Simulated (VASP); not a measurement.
Here is a VASP 6.6.1 calculation.

Contents of INCAR:

```
SYSTEM = Ni
PREC = Accurate ; ENCUT = 540
EDIFF = 1E-7 ; ISMEAR = -1
SIGMA = 0.1 ; LREAL = .FALSE.
LASPH = .TRUE. ; NELM = 300
ALGO = All ; ISIF = 3
LWAVE = .FALSE. ; LCHARG = .FALSE.
IBRION = 2 ; NSW = 80
EDIFFG = -0.01 ; GGA_COMPAT = .FALSE.
NELMIN = 4 ; ISEARCH = 1
KPAR = 4
```

Contents of KPOINTS:

```
regular mesh
0
G
  14 14 4
  0 0 0
```

File POSCAR:

```
Ni
1.0
    2.4917559660      0.0000000000      0.0000000000
   -1.2458779830      2.1579239666      0.0000000000
    0.0000000000      0.0000000000      8.1380749850
Ni
4
Direct
    0.0000000000      0.0000000000      0.0000000000
    0.0000000000      0.0000000000      0.5000000000
    0.3333333333      0.6666666667      0.2500000000
    0.6666666667      0.3333333333      0.7500000000
```

Potentials or basis: VASP PAW LDA potentials, release 64 (Ni).

Launch:

```sh
$ cat potpaw_LDA.64/Ni/POTCAR > POTCAR
$ mpirun -np 4 vasp_std > vasp.out
```

Q: Predict the relaxed volume.

A: 10.02 Å³/atom.

Q: Predict the space group after relaxing (to 0.1 Å).

A: P6_3/mmc (No. 194).

Q: Predict the relaxed cell.

A: a = 2.418 Å, b = 2.418 Å, c = 7.917 Å, α = 90.00°, β = 90.00°, γ = 120.00°.

Stress tensor (GPa, compression positive):
```
-0.02  0.00  0.00
 0.00 -0.02  0.00
 0.00  0.00  0.11
```

Caveat: the highest band is partly filled, so the run has too few bands; the run has no spin polarisation. Spin polarisation is off, so any magnetic state and its effect on volume and gap are missing.

The LDA cell relaxation behind this (4 atoms in its input) took 58 s on 4 MPI ranks of Intel Xeon 6975P-C (Granite Rapids). The host was shared with other jobs.
